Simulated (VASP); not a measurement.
Crystal: CsI.

```
Cs I
1.0
     0.00000    3.89321    3.89321
     3.89321    0.00000    3.89321
     3.89321    3.89321    0.00000
Cs I
1 1
Direct
  0.00000 0.00000 0.00000
  0.50000 0.50000 0.50000
```

Base run:

```yaml
Program: VASP 6.6.1
Functional: r2SCAN
Potentials_or_basis: VASP PAW PBE potentials, release 64 (Cs_sv, I)
Cutoff: 550 eV
k_mesh: 4 × 4 × 4
Occupations: gaussian, width 0.01 eV
Spin: no spin polarisation
```

Its results: band gap on the k mesh 4.46 eV; pressure 0.0 GPa.

Task: The run is repeated on the same cell with these changes: functional from r2SCAN to PBE; cutoff from 550 eV to 500 eV. What comes out?

Result: Band gap on the k mesh 3.91 eV; pressure 0.3 GPa.

Caveats: the structure was generated, so it needn't be the stable form of CsI; spin-orbit coupling is left out, which moves the levels of the heavy elements; the PAW data sets were made with another functional, which shifts forces and pressure a little (at least some runs).

A k mesh can miss the band edges.

Wall-clock times with 2 atoms in the input: PBE single point, 14 s; r2SCAN single point, 67 s. They ran on one MPI rank of AMD EPYC 7R13 (Zen 3). Launch command: `mpirun -np 1 vasp_std > vasp.out`. The times give a sense of scale, and aren't a controlled comparison. The hosts were shared with other jobs.
